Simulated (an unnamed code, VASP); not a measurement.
Two plane-wave programs on W

The input INCAR:

```
  ALGO = Normal
  EDIFF = 1E-6
  ENCUT = 520
  GGA = CA
  ISIF = 2
  ISMEAR = -1
  LASPH = T
  LCHARG = F
  LREAL = F
  LWAVE = F
  NBANDS = 28
  NELM = 100
  PREC = Accurate
  SIGMA = 0.1
```

Contents of KPOINTS:

```
k-points
0
Gamma
  9 9 14
```

The input POSCAR:

```
W
1.0
    4.7911086543      0.0000000000      0.0000000000
   -2.3955543271      4.1492218069      0.0000000000
    0.0000000000      0.0000000000      2.6643443465
W
3
Direct
    0.0000000000      0.0000000000      0.0000000000
    0.3333333333      0.6666666667      0.5000000000
    0.6666666667      0.3333333333      0.5000000000
```

Input for the unnamed code:

```yaml
crystal:
  lattice:
    - [4.7911086543, 0.0, 0.0]
    - [-2.3955543271, 4.1492218069, 0.0]
    - [0.0, 0.0, 2.6643443465]
  atoms:
    - { symbol: W, position: [0.0, 0.0, 0.0] }
    - { symbol: W, position: [0.3333333333, 0.6666666667, 0.5] }
    - { symbol: W, position: [0.6666666667, 0.3333333333, 0.5] }
hamiltonian:
  xc: lda
  pseudopotentials:
    kind: paw
    paw:
      W: "pseudopotentials/W.paw"
basis:
  ecutwfc: 420
  fft_grid_basis: typed
kpoints:
  mp_grid: { grid: [9, 9, 14], shift: [0, 0, 0] }
magnetization:
  spin_polarized: false
scf:
  occupations: { method: fermi_dirac, width: 0.1 }
  lower_state_search: "off"
output:
  stress: true
```

Alike in both runs: task single point; functional LDA; k mesh 9 × 9 × 14; occupations fermi-dirac, width 0.1 eV; no spin polarisation.

|  | VASP | unnamed code |
| --- | --- | --- |
| version | VASP 6.6.1 | unnamed code |
| potentials or method | VASP PAW LDA potentials, release 64 (W_sv), cutoff 520 eV | plane waves (420 eV) with PAW, scalar-relativistic |
| valence electrons in the cell | 42 | 42 |

|  | VASP | unnamed code | unnamed code less VASP |
| --- | --- | --- | --- |
| pressure (GPa) | -26.1 | -27.3 | -1.15 |
| traceless stress, the component that is largest in VASP (GPa) | -2.80 | -3.07 | -0.266 |

LDA's correlation is that of Perdew and Zunger in VASP and of Perdew and Wang (1992) in the unnamed code.

Spin-orbit coupling is off throughout.
